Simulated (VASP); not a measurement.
# CH4 in VASP: single point with PBE0

Aim: the single point of CH4 with PBE0.

Program: VASP 6.6.1. These are calculated values, not measurements. Logs are shortened: lines on timing, memory, paths and dates and some standing lists are left out, and cuts for length are marked.

## (1) The cell of the first run

The cell holds a molecule in a box, 5 atoms: a = 12.000 Å, b = 12.000 Å, c = 12.000 Å, α = 90.00°, β = 90.00°, γ = 90.00°.

## (2) Single point, PBE0

Input file POSCAR:

```
H4C
1.0
   12.0000000000      0.0000000000      0.0000000000
    0.0000000000     12.0000000000      0.0000000000
    0.0000000000      0.0000000000     12.0000000000
C H
1 4
Direct
    0.4985080749      0.4975890657      0.4960069146
    0.4430864519      0.4550282021      0.4372947343
    0.5569217569      0.4373150311      0.5318540642
    0.4489575840      0.5353156627      0.5627271303
    0.5450666890      0.5626983566      0.4521527183
```

Input file INCAR.step1:

```
SYSTEM = H4C
PREC     = Accurate       ! precision mode
ENCUT    = 520            ! plane-wave cutoff, eV
EDIFF    = 1E-5           ! SCF threshold, eV
ISMEAR   = 0              ! smearing method
SIGMA    = 0.01           ! smearing width, eV
LREAL    = .False.        ! projectors in reciprocal space
LASPH    = .True.         ! aspherical terms in the spheres
NELM     = 120            ! most SCF steps
ALGO     = Normal         ! electronic algorithm
ISIF     = 2              ! what is computed and relaxed
LWAVE    = .True.         ! write WAVECAR
LCHARG   = .False.        ! write CHGCAR
GGA      = PE             ! functional
NBANDS   = 12             ! bands
GGA_COMPAT= .False.      
NELMDL   = -8
```

Input file INCAR.step2:

```
SYSTEM = H4C
PREC     = Accurate       ! precision mode
ENCUT    = 520            ! plane-wave cutoff, eV
EDIFF    = 1E-6           ! SCF threshold, eV
ISMEAR   = 0              ! smearing method
SIGMA    = 0.01           ! smearing width, eV
LREAL    = .False.        ! projectors in reciprocal space
LASPH    = .True.         ! aspherical terms in the spheres
NELM     = 120            ! most SCF steps
ALGO     = Normal         ! electronic algorithm
ISIF     = 2              ! what is computed and relaxed
LWAVE    = .False.        ! write WAVECAR
LCHARG   = .False.        ! write CHGCAR
GGA      = PE             ! functional
LHFCALC  = .True.         ! exact exchange
AEXX     = 0.25           ! exact-exchange fraction
PRECFOCK = Normal       
ISTART   = 1            
NBANDS   = 12             ! bands
GGA_COMPAT= .False.
```

Input file KPOINTS:

```
regular mesh
0
Gamma
  1 1 1
  0 0 0
```

Potentials or basis: VASP PAW PBE potentials, release 64 (C, H).

On the command line:

```console
cat potpaw_PBE.64/C/POTCAR potpaw_PBE.64/H/POTCAR > POTCAR
cp INCAR.step1 INCAR
mpirun -np 1 vasp_gam > vasp.out
cp INCAR.step2 INCAR
mpirun -np 1 vasp_gam > vasp.out
```

OUTCAR:

```text
SYSTEM = H4C
   PREC = Accurate
   ENCUT = 520
   EDIFF = 1E-6
   ISMEAR = 0
   LREAL = .False.
   LASPH = .True.
   NELM = 120
   ISIF = 2
   GGA = PE
   LHFCALC = .True.
   AEXX = 0.25
   PRECFOCK = Normal
   ISTART = 1

 ion  position               nearest neighbor table
   1  0.499  0.498  0.496-   2 1.10   5 1.10   4 1.10   3 1.10
   2  0.443  0.455  0.437-   1 1.10
   3  0.557  0.437  0.532-   1 1.10
   4  0.449  0.535  0.563-   1 1.10
   5  0.545  0.563  0.452-   1 1.10

  LATTYP: Found a simple cubic cell.
 ALAT       =    12.0000000000

  Lattice vectors:

 A1 = (  12.0000000000,   0.0000000000,   0.0000000000)
 A2 = (   0.0000000000,  12.0000000000,   0.0000000000)
 A3 = (   0.0000000000,   0.0000000000,  12.0000000000)

Analysis of symmetry for initial positions (statically):
=====================================================================
 Subroutine PRICEL returns:
 Original cell was already a primitive cell.

 Routine SETGRP: Setting up the symmetry group for a
 simple cubic supercell.

 Subroutine GETGRP returns: Found  1 space group operations
 (whereof  1 operations were pure point group operations)
 out of a pool of 48 trial point group operations.

The static configuration has the point symmetry C_1 .

Analysis of symmetry for dynamics (positions and initial velocities):
=====================================================================
 Subroutine PRICEL returns:
 Original cell was already a primitive cell.

 Routine SETGRP: Setting up the symmetry group for a
 simple cubic supercell.

 Subroutine GETGRP returns: Found  1 space group operations
 (whereof  1 operations were pure point group operations)
 out of a pool of 48 trial point group operations.

The dynamic configuration has the point symmetry C_1 .

 Subroutine INISYM returns: Found  1 space group operations
 (whereof  1 operations are pure point group operations),
 and found     1 'primitive' translations

----------------------------------------------------------------------------------------

                                     Primitive cell

  volume of cell :    1728.0000

  direct lattice vectors                    reciprocal lattice vectors
    12.000000000  0.000000000  0.000000000     0.083333333  0.000000000  0.000000000
     0.000000000 12.000000000  0.000000000     0.000000000  0.083333333  0.000000000
     0.000000000  0.000000000 12.000000000     0.000000000  0.000000000  0.083333333

  length of vectors
    12.000000000 12.000000000 12.000000000     0.083333333  0.083333333  0.083333333

  position of ions in fractional coordinates (direct lattice)
     0.498508075  0.497589066  0.496006915
     0.443086452  0.455028202  0.437294734
     0.556921757  0.437315031  0.531854064
     0.448957584  0.535315663  0.562727130
     0.545066689  0.562698357  0.452152718

  ion indices of the primitive-cell ions
   primitive index   ion index
                 1           1
                 2           2
                 3           3
                 4           4
                 5           5

----------------------------------------------------------------------------------------

 KPOINTS: regular mesh

Automatic generation of k-mesh.
 Grid dimensions read from file:
 generate k-points for:    1    1    1

 Generating k-lattice:

  Cartesian coordinates                     Fractional coordinates (reciprocal lattice)
     0.083333333  0.000000000  0.000000000     1.000000000  0.000000000  0.000000000
     0.000000000  0.083333333  0.000000000     0.000000000  1.000000000  0.000000000
     0.000000000  0.000000000  0.083333333     0.000000000  0.000000000  1.000000000

  Length of vectors
     0.083333333  0.083333333  0.083333333

  Shift w.r.t. Gamma in fractional coordinates (k-lattice)
     0.000000000  0.000000000  0.000000000

 Subroutine IBZKPT returns following result:
 ===========================================

 Found      1 irreducible k-points:

 Following reciprocal coordinates:
            Coordinates               Weight
  0.000000  0.000000  0.000000      1.000000
   k-points           NKPTS =      1   k-points in BZ     NKDIM =      1   number of bands    NBANDS=     12
   number of dos      NEDOS =    301   number of ions     NIONS =      5
   total plane-waves  NPLWV = 729000
   dimension x,y,z NGX =    90 NGY =   90 NGZ =   90
   dimension x,y,z NGXF=   180 NGYF=  180 NGZF=  180
   ions per type =               1   4
   NGX,Y,Z   is equivalent  to a cutoff of  12.47, 12.47, 12.47 a.u.
   NGXF,Y,Z  is equivalent  to a cutoff of  24.94, 24.94, 24.94 a.u.
 SYSTEM =  H4C
   PREC   = accura    normal or accurate (medium, high low for compatibility)
   ISTART =      1    job   : 0-new  1-cont  2-samecut
   ICHARG =      0    charge: 1-file 2-atom 10-const
   ISPIN  =      1    spin polarized calculation?
   LNONCOLLINEAR =      F non collinear calculations
   LSORBIT =      F    spin-orbit coupling
   LASPH  =      T    aspherical Exc in radial PAW
   ENCUT  =  520.0 eV  38.22 Ry    6.18 a.u.  22.31 22.31 22.31*2*pi/ulx,y,z
   NELM   =    120;   NELMIN=  2; NELMDL=  0     # of ELM steps
   EDIFF  = 0.1E-05   stopping-criterion for ELM
   LREAL  =      F    real-space projection
   EDIFFG = 0.1E-04   stopping-criterion for IOM
   NSW    =      0    number of steps for IOM
   IBRION =     -1    ionic relax: 0-MD 1-quasi-New 2-CG
   NFREE  =      0    steps in history (QN), initial steepest desc. (CG)
   ISIF   =      2    stress and relaxation
   ISYM   =      3    0-nonsym 1-usesym 2-fastsym
   POTIM  = 0.5000    time-step for ionic-motion
   TEBEG  =    0.0;   TEEND  =   0.0 temperature during run
   PSTRESS=    0.0 pullay stress
   NELECT =       8.0000    total number of electrons
   NUPDOWN=      -1.0000    fix difference up-down
   EMIN   =  10.00;   EMAX   =-10.00  energy-range for DOS
   EFERMI =   0.00;   METHOD = LEGACY
   ISMEAR =     0;   SIGMA  =   0.01  broadening in eV -4-tet -1-fermi 0-gaus
   EFERMI_NEDOS =   21; number of points for ismear=-14 and -15
   IALGO  =     38    algorithm
   IMIX   =      1    mixing-type and parameters
     AMIX     =   0.40;   BMIX     =  1.00
     AMIX_MAG =   1.60;   BMIX_MAG =  1.00
  volume/ion in A,a.u.               =     345.60      2332.22
  Fermi-wavevector in a.u.,A,eV,Ry     =   0.272850  0.515611  1.012913  0.074447
  Thomas-Fermi vector in A             =   1.113822
   LORBIT       =      0    0 simple, 1 ext, 2 COOP (PROOUT), +10 PAW based schemes
   GGA     = PE    functional components
   LHFCALC =     T    Hartree Fock is set to
   PRECFOCK=normal    Normal, Fast or Accurate (Low or Medium for compatibility)
   ENCUT4O =  -1.0   cutoff for four orbital integrals eV
   NKREDX  =     1    reduce k-point grid by
   NKREDY  =     1    reduce k-point grid by
   NKREDZ  =     1    reduce k-point grid by
   AEXX    =    0.2500 exact exchange contribution
   HFSCREEN=    0.0000 screening length (either q_TF or 0.3 A-1)
   HFSCREENC=   0.0000 screening length for correlation (either q_TF or 0.3 A-1)
   ENCUTFOCK=  -1.0 apply spherical cutoff to Coloumb kernel
   IVDW    =     0    specifies the selected vdW correction
   LEPSILON=     F    determine dielectric tensor
   LRPA    =     F    only Hartree local field effects (RPA)
 non-spin polarized calculation
 Gauss-broadening in eV      SIGMA  =   0.01
  energy-cutoff  :      520.00
  volume of cell :     1728.00
 maximum number of plane-waves:     23293
 NGX is ok and might be reduce to    90

 number of electron       8.0000000 magnetization

 Free energy of the ion-electron system (eV)
  ---------------------------------------------------
  ext. energy  EPLUGINS =         0.00000000
  ---------------------------------------------------
  free energy    TOTEN  =       -28.80062774 eV

  energy without entropy =      -28.80062774  energy(sigma->0) =      -28.80062774

 E-fermi : -10.8340     XC(G=0):  -0.3522

 val. band max:      -10.8926452150   @ k =   0.0000   0.0000   0.0000
 cond. band min:      -0.2179315316   @ k =   0.0000   0.0000   0.0000
 fundamental gap:     10.6747136834
 Fermi energy:       -10.8339974077

 k-point     1 :       0.0000    0.0000    0.0000
  band No.  band energies     occupation
      1     -19.3293      2.00000
      2     -10.8928      2.00000
      3     -10.8927      2.00000
      4     -10.8926      2.00000
      5      -0.2179      0.00000
      6       0.7102      0.00000
      7       0.8777      0.00000
      8       0.8790      0.00000
      9       0.8792      0.00000
     10       0.9635      0.00000
     11       0.9653      0.00000
     12       1.8077      0.00000

------------------------ aborting loop because EDIFF is reached ----------------------------------------

  FORCE on cell =-STRESS in cart. coord.  units (eV):
  Direction    XX          YY          ZZ          XY          YZ          ZX
  --------------------------------------------------------------------------------------
  -------------------------------------------------------------------------------------
  Total       -0.3792033     -0.3796577     -0.3796049      0.0000399      0.0000225     -0.0000479
  in kB       -0.3515919     -0.3520133     -0.3519643      0.0000370      0.0000208     -0.0000444
  external PRESSURE =      -0.3518565 kB  Pullay stress =       0.0000000 kB

 VOLUME and BASIS-vectors are now :
 -----------------------------------------------------------------------------
  energy-cutoff  :      520.00
  volume of cell :     1728.00
      direct lattice vectors                 reciprocal lattice vectors
    12.000000000  0.000000000  0.000000000     0.083333333  0.000000000  0.000000000
     0.000000000 12.000000000  0.000000000     0.000000000  0.083333333  0.000000000
     0.000000000  0.000000000 12.000000000     0.000000000  0.000000000  0.083333333

 POSITION                                       TOTAL-FORCE (eV/Angst)
 -----------------------------------------------------------------------------------
      5.98210      5.97107      5.95208         0.000091      0.000047     -0.000048
      5.31704      5.46034      5.24754         0.122425      0.094054      0.129783
      6.68306      5.24778      6.38225        -0.129082      0.133191     -0.079387
      5.38749      6.42379      6.75273         0.109439     -0.083375     -0.147429
      6.54080      6.75238      5.42583        -0.102874     -0.143918      0.097081
 -----------------------------------------------------------------------------------
    total drift:                                0.000073      0.000051     -0.000126

  FREE ENERGIE OF THE ION-ELECTRON SYSTEM (eV)
  ---------------------------------------------------
  free  energy   TOTEN  =       -28.8006277438 eV

  energy  without entropy=      -28.8006277438  energy(sigma->0) =      -28.80062774
```

Run time: 7.1 min. Hardware: 1 thread of Intel Xeon 8481C, shared host; peak memory 1.2 GiB.

Results:

```
Free energy                     : -28.8006 eV
Largest force                   : 0.202 eV/Å
Gap between the frontier levels : 10.67 eV
```

Forces on the atoms (eV/Å):
```
C    0.000  0.000  0.000
H    0.122  0.094  0.130
H   -0.129  0.133 -0.079
H    0.109 -0.083 -0.147
H   -0.103 -0.144  0.097
```

Caveat: the PAW data sets were made with another functional, which shifts forces and pressure a little.
